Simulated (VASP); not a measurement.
A run of VASP 6.6.1 is set up as follows.

Contents of INCAR:

```
SYSTEM = ZrPtSe2S2
  PREC = Accurate
  ENCUT = 400
  EDIFF = 1E-6
  ISMEAR = 0
  SIGMA = 0.04
  LREAL = .FALSE.
  LASPH = .TRUE.
  NELM = 120
  ALGO = Normal
  ISIF = 2
  LWAVE = .FALSE.
  LCHARG = .FALSE.
  LDIPOL = .TRUE.
  IDIPOL = 3
  DIPOL = 0.5 0.5 0.503
  GGA = PE
  IVDW = 12
  NBANDS = 32
  GGA_COMPAT = .FALSE.
  NELMDL = -8
```

File KPOINTS:

```
regular mesh
0
G
  12 12 1
  0 0 0
```

Contents of POSCAR:

```
ZrPtSe2S2
1.0
    3.6776833886      0.0000000000      0.0000000000
   -1.8388416943      3.1849672416      0.0000000000
    0.0000000000      0.0000000000     23.7200000000
S Zr Se Pt
2 1 2 1
Direct
    0.3333333333      0.6666666667      0.3224461498
    0.6666666667      0.3333333333      0.4441497262
    0.0000000000      0.0000000000      0.3832270200
    0.0000000000      0.0000000000      0.5663488687
    0.6666666667      0.3333333333      0.6790993769
    0.3333333333      0.6666666667      0.6224354352
```

Potentials or basis: VASP PAW PBE potentials, release 64 (S, Zr_sv, Se, Pt).

Launch:

```console
$ cat potpaw_PBE.64/S/POTCAR potpaw_PBE.64/Zr_sv/POTCAR potpaw_PBE.64/Se/POTCAR potpaw_PBE.64/Pt/POTCAR > POTCAR
$ mpirun -np 1 vasp_std > vasp.out
```

Q: What does it give for the dispersion energy per atom?

A: -0.331 eV.

Q: What does it give for the largest force?

A: 0.009 eV/Å.

Q: What does it give for the band gap on the k mesh?

A: 0.24 eV (least direct gap 0.81 eV).

Forces in eV/Å, atoms in the order of the input:
```
S    0.000  0.000 -0.009
S    0.000  0.000  0.007
Zr   0.000  0.000  0.001
Se   0.000  0.000 -0.001
Se   0.000  0.000  0.001
Pt   0.000  0.000  0.001
```

Caveat: spin-orbit coupling is left out, which moves the levels of the heavy elements.

Run time: the PBE+D3(BJ) single point behind this (6 atoms in its input) took 6.1 min of wall time on one MPI rank of Intel Xeon (Emerald Rapids). The host was shared, so the time is rough.
